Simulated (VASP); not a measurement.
Write the native input for VASP 6.6.1 that does the following.

```
Task                   : relaxation of cell and atoms
Functional             : r2SCAN
Potentials or basis    : VASP PAW PBE potentials, release 64 (Zn, O)
Cutoff                 : 600 eV
k mesh                 : 12 × 12 × 6
Occupations            : gaussian, width 0.02 eV
Spin                   : no spin polarisation
Dipole correction      : no
Further INCAR settings : ALGO = Normal; EDIFF = 1e-06; IBRION = 2; EDIFFG = -0.005; NSW = 100; ISIF = 3
```

Crystal: ZnO.

```xyz
4
Lattice="3.2374 0.0000 0.0000 -1.6187 2.8036 0.0000 0.0000 0.0000 5.2221" Properties=species:S:1:pos:R:3 pbc="T T T"
Zn    1.6187    0.9345    2.6141
Zn    0.0000    1.8691    0.0031
O     1.6187    0.9345    4.5939
O     0.0000    1.8691    1.9829
```

One way to write it, as run:

POSCAR

```
ZnO
1.0
    3.2373510200      0.0000000000      0.0000000000
   -1.6186755100      2.8036282300      0.0000000000
    0.0000000000      0.0000000000      5.2220613000
Zn O
2 2
Direct
    0.6666666700      0.3333333300      0.5005917000
    0.3333333300      0.6666666700      0.0005917000
    0.6666666700      0.3333333300      0.8797183000
    0.3333333300      0.6666666700      0.3797183000
```

INCAR.step1

```
PREC = Accurate
ENCUT = 600
ISMEAR = 0
SIGMA = 0.02
LREAL = F
LASPH = T
NELM = 60
GGA = PE
ALGO = Normal
EDIFF = 1E-4
LWAVE = T
LCHARG = F
```

INCAR.step2

```
PREC = Accurate
ENCUT = 600
EDIFF = 1E-6
ISMEAR = 0
SIGMA = 0.02
LREAL = F
LASPH = T
NELM = 60
ALGO = Normal
ISIF = 3
LWAVE = F
LCHARG = F
METAGGA = R2SCAN
LMIXTAU = T
IBRION = 2
NSW = 100
EDIFFG = -0.005
ISTART = 1
```

KPOINTS

```
regular mesh
0
Gamma
  12 12 6
```

Potentials or basis: VASP PAW PBE potentials, release 64 (Zn, O).

The run is started by

```bash
$ cat potpaw_PBE.64/Zn/POTCAR potpaw_PBE.64/O/POTCAR > POTCAR
$ cp INCAR.step1 INCAR
$ mpirun -np 1 vasp_std > vasp.out
$ cp INCAR.step2 INCAR
$ mpirun -np 1 vasp_std > vasp.out
```

It gave:

The relaxed volume is 11.87 Å³/atom, the relaxed cell is a = 3.239 Å, b = 3.239 Å, c = 5.224 Å, α = 90.00°, β = 90.00°, γ = 120.00° and the space group after relaxing (to 0.1 Å) is P6_3mc (No. 186). The ionic steps are 3, the pressure after relaxing is 0.0 GPa and the band gap on the k mesh is 1.23 eV.

Caveat: the PAW data sets were made with another functional, which shifts forces and pressure a little.

Run time: 7.1 min on 1 thread of Intel(R) Xeon(R) 6975P-C (Granite Rapids), on a shared host, peak memory 0.24 GiB.
